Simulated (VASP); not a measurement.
Wanted: the native input for a VASP 6.6.1 run.

```
Task                   : single point
Functional             : LDA
Potentials or basis    : VASP PAW LDA potentials, release 64 (Au)
Cutoff                 : 500 eV
k mesh                 : 6 × 6 × 6
Occupations            : fermi-dirac, width 0.1 eV
Spin                   : no spin polarisation
Dipole correction      : no
Further INCAR settings : ALGO = Normal; EDIFF = 1e-06; NBANDS = 24
```

The structure of Au lies in POSCAR:

```
Au
1.0
    3.9730000000      0.0000000000      0.0000000000
    0.0000000000      3.9730000000      0.0000000000
    0.0000000000      0.0000000000      3.9730000000
Au
3
Direct
    0.0000000000      0.5000000000      0.5000000000
    0.5000000000      0.0000000000      0.5000000000
    0.5000000000      0.5000000000      0.0000000000
```

This isn't the form of Au at room conditions, which is fcc.

These files were run (other wordings do the same):

INCAR

```
ALGO = Normal
EDIFF = 1E-6
ENCUT = 500
GGA = CA
GGA_COMPAT = F
ISIF = 2
ISMEAR = -1
LASPH = T
LCHARG = T
LELF = T
LREAL = F
LVHAR = T
LWAVE = F
NBANDS = 24
NELM = 120
PREC = Accurate
SIGMA = 0.1
```

KPOINTS

```
k-points
0
Gamma
  6 6 6
```

Potentials or basis: VASP PAW LDA potentials, release 64 (Au).

Command:

```sh
$ cat potpaw_LDA.64/Au/POTCAR > POTCAR
$ mpirun -np 1 vasp_std > vasp.out
```

It gave:

The pressure is -9.1 GPa. The band gap on the k mesh is zero (an odd number of electrons rules out a gap without spin polarisation).

Caveat: the cell stands under tension; spin-orbit coupling is left out, which moves the levels of the heavy elements.

Run time: 37 s on 1 thread of Intel Xeon 8259CL, with other jobs on the host, peak memory 0.16 GiB.
